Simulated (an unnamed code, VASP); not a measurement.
# EuMn3: VASP beside the unnamed code

```
Eu Mn
1.0
     4.12634    0.00000    0.00000
     0.00000    4.12634    0.00000
     0.00000    0.00000    4.12634
Eu Mn
1 3
Direct
  0.00000 0.00000 0.00000
  0.00000 0.50000 0.50000
  0.50000 0.50000 0.00000
  0.50000 0.00000 0.50000
```

Alike in both runs: task single point; functional PBE; k mesh 8 × 8 × 8; occupations gaussian, width 0.05 eV; collinear spin.

```csv
,VASP,unnamed code
version,VASP 6.6.1,unnamed code
potentials or method,"VASP PAW PBE potentials, release 64 (Eu, Mn_pv)","scalar-relativistic, plane waves, PAW"
plane-wave cutoff (eV),520,420
valence electrons in the cell,56,62
```

VASP gave:

| Property | Result |
| --- | --- |
| pressure (GPa) | 0.1 |
| net moment per atom (μB) | 0.90 |
| size of the moment on the site where the two differ most (μB) | 6.46 |

Q: What did the unnamed code give for the same quantities?

A: Pressure (GPa): 0.0; net moment per atom (μB): 0.90; size of the moment on the site where the two differ most (μB): 6.54.

Site moments also hang on the region over which each program counts them. The functional is the same, so the differences come from potentials, cutoffs and numerics. VASP's potentials hold 56 valence electrons a cell and the unnamed code's 62, so a difference there can come from the potentials and not from the codes.

Neither program's run includes spin-orbit coupling.

Time and hardware:

- unnamed code: 18 s of wall time on 2 threads of an Arm Neoverse V1, started by `dft run input.yaml --threads 2 --pin off --max-ram 2662MiB --backend cpu --events-out ev --progress --plain --runs-dir out`.

Each run was timed once on a shared host, so it is rough. A run may also have computed things that aren't shown. The unnamed code was a development build. These times show the scale of the cost.
